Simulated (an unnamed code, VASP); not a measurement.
Two plane-wave programs on WS3

INCAR

```
ALGO = Normal ; EDIFF = 1E-6
EDIFFG = -0.001 ; ENCUT = 600
GGA = PE ; IBRION = 2
ISIF = 3 ; ISMEAR = -1
LASPH = True ; LCHARG = False
LREAL = False ; LWAVE = False
NELM = 80 ; NSW = 80
PREC = Accurate ; SIGMA = 0.15
```

Contents of KPOINTS:

```
k-points
0
Gamma
  10 10 10
```

File POSCAR:

```
WS3
1.0
    4.6823669505      0.0000000000      0.0000000000
    0.0000000000      4.6823669505      0.0000000000
    0.0000000000      0.0000000000      4.6823669505
W S
1 3
Direct
    0.0000000000      0.0000000000      0.0000000000
    0.0000000000      0.0000000000      0.5000000000
    0.0000000000      0.5000000000      0.0000000000
    0.5000000000      0.0000000000      0.0000000000
```

Input for the unnamed code:

```yaml
crystal:
  lattice:
    - [4.6823671556, 0.0, 0.0]
    - [0.0, 4.6823671556, 0.0]
    - [0.0, 0.0, 4.6823671556]
  atoms:
    - { symbol: W, position: [0.0, 0.0, 0.0] }
    - { symbol: S, position: [0.0, 0.0, 0.5] }
    - { symbol: S, position: [0.0, 0.5, 0.0] }
    - { symbol: S, position: [0.5, 0.0, 0.0] }
basis:
  ecutwfc: 420
kpoints:
  mp_grid: { grid: [10, 10, 10] }
hamiltonian:
  xc: pbe
scf:
  occupations: { method: fermi_dirac, width: 0.15 }
output:
  forces: true
  stress: true
  eigenvalues: true
relax:
  adjacent_minimum: "off"
  f_tol: 0.001
  max_steps: 60
  cell: { stress_tol: 0.01 }
```

Alike in both runs: task relaxation of cell and atoms; functional PBE; k mesh 10 × 10 × 10; occupations fermi-dirac, width 0.15 eV; no spin polarisation.

```csv
,VASP,unnamed code
version,VASP 6.6.1,unnamed code
potentials or method,"VASP PAW PBE potentials, release 64 (W_sv, S)","scalar-relativistic, plane waves, PAW"
plane-wave cutoff (eV),600,420
valence electrons in the cell,32,32
```

|  | VASP | unnamed code | unnamed code less VASP |
| --- | --- | --- | --- |
| gap on the k mesh at the Fermi level, each at its own relaxed structure (eV) | none | none | - |
| relaxed volume (Å³/atom) | 25.72 | 25.72 | +0.004 |
| relaxed length of the cell vector where the two differ most in proportion (Å) | 4.686 | 4.686 | +0.0002 |

A gap of «none» marks a metal or a gap that the smearing closes.

Neither program's run includes spin-orbit coupling.

Cost of the runs:

- unnamed code: 7.5 s of wall time on 4 threads of a virtual AMD Turin (Zen 5), started by `dft run input.yaml --threads 4 --pin off --max-ram 12288MiB --backend cpu --events-out ev --progress --plain --runs-dir out`.

Each run was timed once on a shared host, so it is rough. The unnamed code's time covers its whole relaxation, of 4 steps. The unnamed code was a development build.
